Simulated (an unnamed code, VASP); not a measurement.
## Two plane-wave programs on Ag

The input POSCAR:

```
Ag
1.0
   -1.6556540000      1.6556540000      1.8419150750
    1.6556540000     -1.6556540000      1.8419150750
    1.6556540000      1.6556540000     -1.8419150750
Ag
1
Direct
    0.0000000000      0.0000000000      0.0000000000
```

Contents of INCAR.step1:

```
PREC     = Accurate       # precision mode
ENCUT    = 520            # plane-wave cutoff, eV
ISMEAR   = 0              # smearing method
SIGMA    = 0.15           # smearing width, eV
LREAL    = False          # projectors in reciprocal space
LASPH    = True           # aspherical terms in the spheres
NELM     = 60             # most SCF steps
NBANDS   = 12             # bands
GGA      = PE             # functional
ALGO     = Normal         # electronic algorithm
EDIFF    = 1E-4           # SCF threshold, eV
LWAVE    = True           # write WAVECAR
LCHARG   = False          # write CHGCAR
```

The input INCAR.step2:

```
PREC     = Accurate       # precision mode
ENCUT    = 520            # plane-wave cutoff, eV
EDIFF    = 1E-6           # SCF threshold, eV
ISMEAR   = 0              # smearing method
SIGMA    = 0.15           # smearing width, eV
LREAL    = False          # projectors in reciprocal space
LASPH    = True           # aspherical terms in the spheres
NELM     = 60             # most SCF steps
ALGO     = Normal         # electronic algorithm
ISIF     = 2              # what is computed and relaxed
LWAVE    = False          # write WAVECAR
LCHARG   = False          # write CHGCAR
METAGGA  = R2SCAN         # meta-GGA
LMIXTAU  = True         
NBANDS   = 12             # bands
ISTART   = 1
```

The input KPOINTS:

```
regular mesh
0
Gamma
  20 20 20
```

Input for the unnamed code:

```yaml
crystal:
  lattice:
    - [-1.655654, 1.655654, 1.841915075]
    - [1.655654, -1.655654, 1.841915075]
    - [1.655654, 1.655654, -1.841915075]
  atoms:
    - { symbol: Ag, position: [0.0, 0.0, 0.0] }
basis:
  ecutwfc: 500
kpoints:
  mp_grid: { grid: [20, 20, 20] }
hamiltonian:
  xc: r2scan
scf:
  occupations: { method: gaussian, width: 0.15 }
output:
  forces: true
  stress: true
  eigenvalues: true
```

Change from the starting cell: strain +0.1125 x Voigt [0, 0, 1, 0, 0, 0], atoms carried along.

Alike in both runs: task single point; functional r2SCAN; k mesh 20 × 20 × 20; occupations gaussian, width 0.15 eV; no spin polarisation.

|  | VASP | unnamed code |
| --- | --- | --- |
| version | VASP 6.6.1 | unnamed code |
| potentials or method | VASP PAW PBE potentials, release 64 (Ag) | scalar-relativistic, plane waves, PAW |
| plane-wave cutoff (eV) | 520 | 500 |
| valence electrons in the cell | 11 | 19 |

The unnamed code gave:

```
gap on the k mesh at the Fermi level (eV)                     : none
pressure (GPa)                                                : -9.8
traceless stress, the component that is largest in VASP (GPa) : 0.71
```

**Question.** Estimate VASP's values.

**Answer.** gap on the k mesh at the Fermi level (eV): none; pressure (GPa): -9.8; traceless stress, the component that is largest in VASP (GPa): 0.73.

VASP's potentials were made for PBE, not for r2SCAN. A gap of «none» marks a metal or a gap that the smearing closes. VASP's potentials hold 11 valence electrons a cell and the unnamed code's 19, so a difference there can come from the potentials and not from the codes.

Cost of the runs:

|  | unnamed code | VASP |
| --- | --- | --- |
| wall time | 29 s | not given |
| run on | 1 thread | 1 core |
| processor | Intel Xeon at 2.5 GHz (Skylake/Cascade Lake) | Intel Xeon 6975P-C (Granite Rapids) |
| launch command | `dft run input.yaml --threads 1 --pin off --max-ram 2560MiB --backend cpu --events-out ev --progress --plain --runs-dir out` | `mpirun -np 1 vasp_std > vasp.out` |

Each time is that of a single run on a shared host, so it is rough. A run may also have computed things that aren't shown. The unnamed code was a development build.
